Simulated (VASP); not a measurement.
A run of VASP 6.6.1 is set up as follows.

Contents of INCAR:

```
SYSTEM = CaF2
ALGO = Normal
EDIFF = 1E-6
ENCUT = 600
GGA = PE
GGA_COMPAT = .False.
ISIF = 2
ISMEAR = 0
LASPH = .True.
LCHARG = .True.
LELF = .True.
LREAL = .False.
LVHAR = .True.
LWAVE = .False.
NBANDS = 19
NELM = 120
PREC = Accurate
SIGMA = 0.01
```

File KPOINTS:

```
k-points
0
Gamma
  6 6 6
  0 0 0
```

Contents of POSCAR:

```
CaF2
1.0
    0.0000000000      2.7490866198      2.7490866198
    2.7490866198      0.0000000000      2.7490866198
    2.7490866198      2.7490866198      0.0000000000
Ca F
1 2
Direct
    0.0000000000      0.0000000000      0.0000000000
    0.2500000000      0.2500000000      0.2500000000
    0.7500000000      0.7500000000      0.7500000000
```

Potentials or basis: VASP PAW PBE potentials, release 64 (Ca_sv, F).

The run is started by

```sh
$ cat potpaw_PBE.64/Ca_sv/POTCAR potpaw_PBE.64/F/POTCAR > POTCAR
$ mpirun -np 1 vasp_std > vasp.out
```

Predict the band gap on the k mesh.

7.16 eV (least direct gap 7.42 eV).

What does it give for the pressure?

0.7 GPa.

A k mesh can miss the band edges. As with any semilocal functional, this PBE gap is likely too small.

The PBE single point behind this (3 atoms in its input) took 18 s of wall time on one MPI rank of Intel Xeon 8259CL. The host was shared, so the time is rough.
